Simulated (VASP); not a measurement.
# BaTiO3 (R3m) in VASP: further runs

BaTiO3 is run at these levels: r2SCAN, PBE; tasks: single point.

Everything below comes from runs of VASP 6.6.1. Logs are shortened: lines on timing, memory, paths and dates and some standing lists are left out, and cuts for length are marked.

## Step 1: The cell of the first run

The structure is trigonal, space group R3m (No. 160). Conventional cell: a = 5.791 Å, b = 5.791 Å, c = 7.131 Å, α = 90.00°, β = 90.00°, γ = 120.00°. Within 3.7 Å of Ba (site symmetry 3m) lie 12 O at 2.83 to 2.98 Å and 8 Ti at 3.47 to 3.66 Å. Within 2.5 Å of Ti (site symmetry 3m) lie 6 O at 1.91 to 2.21 Å. Within 2.5 Å of O (site symmetry m) lie 2 Ti at 1.91 to 2.21 Å.

## Step 2: Single point, r2SCAN (13.81 Å³/atom)

Contents of POSCAR:

```
BaTiO3
1.0
    2.8956986985      1.6718324230      2.3770776848
   -2.8956986985      1.6718324230      2.3770776848
    0.0000000000     -3.3436648461      2.3770776847
Ba Ti O
1 1 3
Direct
   -0.0032057792     -0.0032057792     -0.0032057792
    0.4833346603      0.4833346603      0.4833346603
    0.5098255442      0.5098255442      0.0194200304
    0.0194200304      0.5098255442      0.5098255442
    0.5098255442      0.0194200304      0.5098255442
```

Contents of INCAR.step1:

```
  PREC = Accurate
  ENCUT = 1480
  ISMEAR = 0
  SIGMA = 0.01
  LREAL = False
  LASPH = True
  NELM = 120
  NBANDS = 28
  GGA = PE
  ALGO = Normal
  EDIFF = 1E-5
  LWAVE = True
  LCHARG = False
  GGA_COMPAT = False
```

Contents of INCAR.step2:

```
  PREC = Accurate
  ENCUT = 1480
  EDIFF = 1E-6
  ISMEAR = 0
  SIGMA = 0.01
  LREAL = False
  LASPH = True
  NELM = 120
  ALGO = Normal
  ISIF = 2
  LWAVE = False
  LCHARG = False
  METAGGA = R2SCAN
  LMIXTAU = True
  NBANDS = 28
  ISTART = 1
  GGA_COMPAT = False
```

Contents of KPOINTS:

```
Automatic mesh
0
Gamma
  6 6 6
```

Potentials or basis: VASP PAW PBE potentials, release 64 (Ba_sv, Ti_sv, O_h).

Run with:

```bash
$ cat potpaw_PBE.64/Ba_sv/POTCAR potpaw_PBE.64/Ti_sv/POTCAR potpaw_PBE.64/O_h/POTCAR > POTCAR
$ cp INCAR.step1 INCAR
$ mpirun -np 1 vasp_std > vasp.out
$ cp INCAR.step2 INCAR
$ mpirun -np 1 vasp_std > vasp.out
```

OUTCAR:

```text
PREC = Accurate
   ENCUT = 1480
   EDIFF = 1E-6
   ISMEAR = 0
   LREAL = False
   LASPH = True
   NELM = 120
   ISIF = 2
   METAGGA = R2SCAN
   ISTART = 1

 ion  position               nearest neighbor table
   1  0.997  0.997  0.997-   3 2.83   4 2.83   5 2.83   4 2.90   5 2.90   5 2.90   4 2.90   3 2.90
                             3 2.90   3 2.98   4 2.98   5 2.98   2 3.47   2 3.52   2 3.52   2 3.52
   2  0.483  0.483  0.483-   3 1.91   4 1.91   5 1.91   3 2.21   4 2.21   5 2.21   1 3.47   1 3.52
                             1 3.52   1 3.52   1 3.58   1 3.58   1 3.58   1 3.66
   3  0.510  0.510  0.019-   2 1.91   2 2.21   1 2.83   1 2.90   1 2.90   1 2.98
   4  0.019  0.510  0.510-   2 1.91   2 2.21   1 2.83   1 2.90   1 2.90   1 2.98
   5  0.510  0.019  0.510-   2 1.91   2 2.21   1 2.83   1 2.90   1 2.90   1 2.98

  LATTYP: Found a trigonal (rhomboedric) cell.
 ALAT       =     4.1025105634
 COS(alpha) =     0.0035917343

  Lattice vectors:

 A1 = (   2.8956986985,   1.6718324230,   2.3770776848)
 A2 = (  -2.8956986985,   1.6718324230,   2.3770776848)
 A3 = (   0.0000000000,  -3.3436648461,   2.3770776847)

Analysis of symmetry for initial positions (statically):
=====================================================================
 Subroutine PRICEL returns:
 Original cell was already a primitive cell.

 Routine SETGRP: Setting up the symmetry group for a
 trigonal (rhombohedral) supercell.

 Subroutine GETGRP returns: Found  6 space group operations
 (whereof  6 operations were pure point group operations)
 out of a pool of 12 trial point group operations.

The static configuration has the point symmetry C_3v.

Analysis of symmetry for dynamics (positions and initial velocities):
=====================================================================
 Subroutine PRICEL returns:
 Original cell was already a primitive cell.

 Routine SETGRP: Setting up the symmetry group for a
 trigonal (rhombohedral) supercell.

 Subroutine GETGRP returns: Found  6 space group operations
 (whereof  6 operations were pure point group operations)
 out of a pool of 12 trial point group operations.

The dynamic configuration has the point symmetry C_3v.

 Subroutine INISYM returns: Found  6 space group operations
 (whereof  6 operations are pure point group operations),
 and found     1 'primitive' translations

----------------------------------------------------------------------------------------

                                     Primitive cell
[... 99 lines left out ...]
   EDIFFG = 0.1E-04   stopping-criterion for IOM
   NSW    =      0    number of steps for IOM
   IBRION =     -1    ionic relax: 0-MD 1-quasi-New 2-CG
   NFREE  =      0    steps in history (QN), initial steepest desc. (CG)
   ISIF   =      2    stress and relaxation
   ISYM   =      2    0-nonsym 1-usesym 2-fastsym
   POTIM  = 0.5000    time-step for ionic-motion
   TEBEG  =    0.0;   TEEND  =   0.0 temperature during run
   PSTRESS=    0.0 pullay stress
   NELECT =      40.0000    total number of electrons
   NUPDOWN=      -1.0000    fix difference up-down
   EMIN   =  10.00;   EMAX   =-10.00  energy-range for DOS
   EFERMI =   0.00;   METHOD = LEGACY
   ISMEAR =     0;   SIGMA  =   0.01  broadening in eV -4-tet -1-fermi 0-gaus
   EFERMI_NEDOS =   21; number of points for ismear=-14 and -15
   IALGO  =     38    algorithm
   IMIX   =      4    mixing-type and parameters
     AMIX     =   0.40;   BMIX     =  1.00
     AMIX_MAG =   1.60;   BMIX_MAG =  1.00
  volume/ion in A,a.u.               =      13.81        93.19
  Fermi-wavevector in a.u.,A,eV,Ry     =   1.364734  2.578973 25.340825  1.862498
  Thomas-Fermi vector in A             =   2.491024
   LORBIT       =      0    0 simple, 1 ext, 2 COOP (PROOUT), +10 PAW based schemes
   METAGGA = R2SCAN    functional components
   LHFCALC =     F    Hartree Fock is set to
   AEXX    =    0.0000 exact exchange contribution
   IVDW    =     0    specifies the selected vdW correction
   LEPSILON=     F    determine dielectric tensor
   LRPA    =     F    only Hartree local field effects (RPA)
 non-spin polarized calculation
 Gauss-broadening in eV      SIGMA  =   0.01
  energy-cutoff  :     1480.00
  volume of cell :       69.05
 maximum number of plane-waves:      9008
 NGX is ok and might be reduce to    54

 number of electron      40.0000003 magnetization

 Free energy of the ion-electron system (eV)
  ---------------------------------------------------
  ext. energy  EPLUGINS =         0.00000000
  ---------------------------------------------------
  free energy    TOTEN  =       -74.24678402 eV

  energy without entropy =      -74.24678402  energy(sigma->0) =      -74.24678402

 E-fermi :   3.3722     XC(G=0): -11.4840

 val. band max:        3.2423084854   @ k =   0.5000   0.5000   0.5000
 cond. band min:       5.9223582622   @ k =   0.0000   0.0000   0.0000
 fundamental gap:      2.6800497768
 Fermi energy:         3.3721507748

 k-point     1 :       0.0000    0.0000    0.0000
  band No.  band energies     occupation
      1     -55.5372      2.00000
      2     -30.7098      2.00000
      3     -30.6990      2.00000
      4     -30.6990      2.00000
      5     -22.4036      2.00000
      6     -14.3796      2.00000
[... 733 lines left out ...]
     27      11.6603      0.00000
     28      12.1327      0.00000

 [... further k-points ...]

------------------------ aborting loop because EDIFF is reached ----------------------------------------

  FORCE on cell =-STRESS in cart. coord.  units (eV):
  Direction    XX          YY          ZZ          XY          YZ          ZX
  --------------------------------------------------------------------------------------
  -------------------------------------------------------------------------------------
  Total       -3.2946675     -3.2946675     -3.0499519      0.0000000     -0.0000000      0.0000000
  in kB      -76.4506936    -76.4506936    -70.7722216      0.0000000     -0.0000000      0.0000000
  external PRESSURE =     -74.5578696 kB  Pullay stress =       0.0000000 kB

 VOLUME and BASIS-vectors are now :
 -----------------------------------------------------------------------------
  energy-cutoff  :     1480.00
  volume of cell :       69.05
      direct lattice vectors                 reciprocal lattice vectors
     2.895698698  1.671832423  2.377077685     0.172669898  0.099691012  0.140228204
    -2.895698698  1.671832423  2.377077685    -0.172669898  0.099691012  0.140228204
     0.000000000 -3.343664846  2.377077685     0.000000000 -0.199382025  0.140228204

 POSITION                                       TOTAL-FORCE (eV/Angst)
 -----------------------------------------------------------------------------------
      0.00000     -0.00000      7.10837         0.000000      0.000000     -0.022069
      0.00000     -0.00000      3.44677         0.000000      0.000000     -0.491381
      0.00000      1.63975      2.46995         0.000000     -0.329632      0.171150
     -1.42007     -0.81988      2.46995         0.285470      0.164816      0.171150
      1.42007     -0.81988      2.46995        -0.285470      0.164816      0.171150
 -----------------------------------------------------------------------------------
    total drift:                                0.000000      0.000000     -0.000175

  FREE ENERGIE OF THE ION-ELECTRON SYSTEM (eV)
  ---------------------------------------------------
  free  energy   TOTEN  =       -74.2467840226 eV

  energy  without entropy=      -74.2467840226  energy(sigma->0) =      -74.24678402
```

OUTCAR.step1:

```text
PREC = Accurate
   ENCUT = 1480
   ISMEAR = 0
   LREAL = False
   LASPH = True
[... 979 lines left out ...]
      0.00000     -0.00000      3.44677         0.000000      0.000000     -0.508110
      0.00000      1.63975      2.46995         0.000000     -0.274324      0.179208
     -1.42007     -0.81988      2.46995         0.237572      0.137162      0.179208
      1.42007     -0.81988      2.46995        -0.237572      0.137162      0.179208
 -----------------------------------------------------------------------------------
    total drift:                                0.000000      0.000000     -0.000191

  FREE ENERGIE OF THE ION-ELECTRON SYSTEM (eV)
  ---------------------------------------------------
  free  energy   TOTEN  =       -40.0587529679 eV

  energy  without entropy=      -40.0587529679  energy(sigma->0) =      -40.05875297
```

OSZICAR.step1:

```text
N       E                     dE             d eps       ncg     rms          rms(c)
DAV:   1     0.679411795596E+03    0.67941E+03   -0.37416E+04  1792   0.332E+03
DAV:   2     0.796053297174E+02   -0.59981E+03   -0.57467E+03  1840   0.661E+02
DAV:   3    -0.423163981121E+02   -0.12192E+03   -0.11492E+03  2824   0.214E+02
DAV:   4    -0.505183554037E+02   -0.82020E+01   -0.81703E+01  2396   0.540E+01
DAV:   5    -0.508696592776E+02   -0.35130E+00   -0.35098E+00  2856   0.110E+01    0.228E+01
DAV:   6    -0.403624115265E+02    0.10507E+02   -0.58004E+01  2780   0.656E+01    0.107E+01
DAV:   7    -0.403167836476E+02    0.45628E-01   -0.13966E+01  2492   0.267E+01    0.692E+00
DAV:   8    -0.401218868748E+02    0.19490E+00   -0.72457E-01  2120   0.676E+00    0.431E+00
DAV:   9    -0.401124634780E+02    0.94234E-02   -0.79321E-01  2660   0.830E+00    0.230E+00
DAV:  10    -0.400683191357E+02    0.44144E-01   -0.38661E-01  2468   0.549E+00    0.822E-01
DAV:  11    -0.400607605482E+02    0.75586E-02   -0.49718E-02  2376   0.142E+00    0.476E-01
DAV:  12    -0.400592186472E+02    0.15419E-02   -0.16159E-02  2156   0.121E+00    0.185E-01
DAV:  13    -0.400587686844E+02    0.44996E-03   -0.12992E-03  2288   0.350E-01    0.570E-02
DAV:  14    -0.400587455488E+02    0.23136E-04   -0.23518E-04  2536   0.141E-01    0.126E-02
DAV:  15    -0.400587529679E+02   -0.74191E-05   -0.51905E-05  2120   0.578E-02
   1 F= -.40058753E+02 E0= -.40058753E+02  d E =-.220941E-44
```

Wall time 18 min (1 thread of Intel Xeon Platinum 8559C (Emerald Rapids), shared host); peak memory 0.65 GiB.

What came out:

```yaml
Free_energy: -74.2468 eV
Pressure: -7.5 GPa
Largest_force: 0.491 eV/Å
Band_gap_on_the_k_mesh: 2.68 eV (least direct gap 3.17 eV)
```

Forces in eV/Å, atoms in the order of the input:
```
Ba   0.000  0.000 -0.022
Ti   0.000  0.000 -0.491
O    0.000 -0.330  0.171
O    0.285  0.165  0.171
O   -0.285  0.165  0.171
```

Caveat: the cell stands under tension; the PAW data sets were made with another functional, which shifts forces and pressure a little; spin-orbit coupling is left out, which moves the levels of the heavy elements.

## Step 3: Single point, PBE

This run uses another cell than the first one, of 13.03 Å³/atom.

Contents of INCAR:

```
PREC = Accurate ; ENCUT = 1340
EDIFF = 1E-6 ; ISMEAR = 0
SIGMA = 0.01 ; LREAL = False
LASPH = True ; NELM = 120
ALGO = Normal ; ISIF = 2
LWAVE = False ; LCHARG = True
GGA = PE ; LELF = True
LVHAR = True ; NBANDS = 28
GGA_COMPAT = False
```

Contents of KPOINTS:

```
regular mesh
0
Gamma
  6 6 6
```

POSCAR, as its differences from that of step 2:

```diff
@@ -2,5 +2,5 @@
 1.0
-    2.8956986985      1.6718324230      2.3770776848
-   -2.8956986985      1.6718324230      2.3770776848
-    0.0000000000     -3.3436648461      2.3770776847
+    2.8399983158      1.6396737921      2.3313532671
+   -2.8399983158      1.6396737921      2.3313532671
+    0.0000000000     -3.2793475843      2.3313532671
 Ba Ti O
```

Potentials or basis: VASP PAW PBE potentials, release 64 (Ba_sv, Ti_sv, O_h).

Run with:

```bash
$ cat potpaw_PBE.64/Ba_sv/POTCAR potpaw_PBE.64/Ti_sv/POTCAR potpaw_PBE.64/O_h/POTCAR > POTCAR
$ mpirun -np 1 vasp_std > vasp.out
```

Wall time 3 min (1 thread of AMD EPYC 7R13 (Zen 3), shared host); peak memory 0.46 GiB.

Results (log left out):

| Quantity | Value |
| --- | --- |
| Free energy | -40.0541 eV |
| Pressure | 4.7 GPa |
| Largest force | 0.110 eV/Å |
| Band gap on the k mesh | 2.46 eV (least direct gap 2.91 eV) |

Forces in eV/Å, atoms in the order of the input:
```
Ba   0.000  0.000  0.023
Ti   0.000  0.000  0.093
O    0.000  0.103 -0.039
O   -0.089 -0.052 -0.039
O    0.089 -0.052 -0.039
```

Stress tensor (GPa, compression positive):
```
4.72 0.00 0.00
0.00 4.72 0.00
0.00 0.00 4.56
```

Levels at points of the mesh, in eV from the valence-band top:
| k point | band 17 | band 18 | band 19 | band 20 | band 21 | band 22 | band 23 | band 24 |
| --- | --- | --- | --- | --- | --- | --- | --- | --- |
| (0.00, 0.00, 0.00) | -1.04 | -0.59 | -0.45 | -0.45 | 2.46 | 2.46 | 2.61 | 4.49 |
| (0.50, 0.00, 0.00) | -1.68 | -1.58 | -0.99 | -0.85 | 2.62 | 3.76 | 3.88 | 4.45 |
| (0.50, 0.50, 0.00) | -1.60 | -0.90 | -0.84 | -0.09 | 3.85 | 3.85 | 4.17 | 5.00 |
| (0.50, 0.50, 0.50) | -2.34 | -0.02 | -0.02 | 0.00 | 4.27 | 4.45 | 4.45 | 6.54 |

Caveat: the cell stands under pressure; spin-orbit coupling is left out, which moves the levels of the heavy elements.
